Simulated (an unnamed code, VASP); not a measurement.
# CaO: VASP beside the unnamed code

Contents of POSCAR:

```
CaO
1.0
    0.0000000000      2.4035556950      2.4035556950
    2.4035556950      0.0000000000      2.4035556950
    2.4035556950      2.4035556950      0.0000000000
Ca O
1 1
Direct
    0.0000000000      0.0000000000      0.0000000000
    0.5000000000      0.5000000000      0.5000000000
```

File INCAR.step1:

```
PREC     = Accurate       # precision mode
ENCUT    = 520            # plane-wave cutoff, eV
EDIFF    = 1E-5           # SCF threshold, eV
ISMEAR   = 1              # smearing method
SIGMA    = 0.01           # smearing width, eV
LREAL    = False          # projectors in reciprocal space
LASPH    = True           # aspherical terms in the spheres
NELM     = 120            # most SCF steps
ALGO     = Normal         # electronic algorithm
ISIF     = 2              # what is computed and relaxed
LWAVE    = True           # write WAVECAR
GGA      = PE             # functional
NBANDS   = 15             # bands
GGA_COMPAT= False
```

Contents of INCAR.step2:

```
PREC     = Accurate       # precision mode
ENCUT    = 520            # plane-wave cutoff, eV
EDIFF    = 1E-6           # SCF threshold, eV
ISMEAR   = 1              # smearing method
SIGMA    = 0.01           # smearing width, eV
LREAL    = False          # projectors in reciprocal space
LASPH    = True           # aspherical terms in the spheres
NELM     = 120            # most SCF steps
ALGO     = Normal         # electronic algorithm
ISIF     = 2              # what is computed and relaxed
LWAVE    = False          # write WAVECAR
LCHARG   = True           # write CHGCAR
GGA      = PE             # functional
LHFCALC  = True           # exact exchange
AEXX     = 0.25           # exact-exchange fraction
PRECFOCK = Normal       
IVDW     = 12             # dispersion correction
LELF     = True           # ELF
LVHAR    = True         
ISTART   = 1            
NBANDS   = 15             # bands
GGA_COMPAT= False
```

The input KPOINTS:

```
Automatic mesh
0
Gamma
  6 6 6
```

input.yaml

```yaml
crystal:
  lattice: { a: 4.80711139, b: 4.80711139, c: 4.80711139, alpha: 90.0, beta: 90.0, gamma: 90.0 }
  space_group: 225
  reduce_to_primitive: true
  atoms:
    - { symbol: Ca, wyckoff: "4a", position: [0.0, 0.0, 0.0] }
    - { symbol: O, wyckoff: "4b", position: [0.5, 0.0, 0.0] }
hamiltonian:
  xc: pbe0
  pseudopotentials: { kind: paw, partial_waves: polarizable }
  dispersion: d3bj
kpoints:
  mp_grid: { grid: [6, 6, 6] }
scf:
  occupations: { method: methfessel_paxton, width: 0.01 }
output:
  forces: true
  stress: true
  eigenvalues: true
  write_density: true
  write_potential: true
  elf: true
  volumetric_format: npy
```

Alike in both runs: functional PBE0; dispersion D3(BJ); k mesh 6 × 6 × 6; occupations methfessel-paxton of order 1, width 0.01 eV; no spin polarisation.

```csv
,VASP,unnamed code
version,VASP 6.6.1,unnamed code
potentials or method,"VASP PAW PBE potentials, release 64 (Ca_sv, O)",unnamed-code PAW polarizable
plane-wave cutoff (eV),520,420
valence electrons in the cell,16,16
task,single point,electron localisation function
```

```tsv
	VASP	unnamed code	unnamed code less VASP
gap on the k mesh at the Fermi level (eV)	6.05	6.05	+0.008
least direct gap on the mesh (eV)	6.48	6.49	+0.008
pressure (GPa)	-3.7	-4.3	-0.66
```

Run times:

- unnamed code: 12 s of wall time on 1 thread of an Intel Xeon Platinum 8581C (Emerald Rapids), started by `dft run input.yaml --threads 1 --pin off --max-ram 2560MiB --backend cpu --events-out ev --progress --plain --runs-dir out`.

Each time is that of a single run on a host shared with other jobs, which can slow it. A run may also have computed things that aren't shown. The unnamed code was a development build.
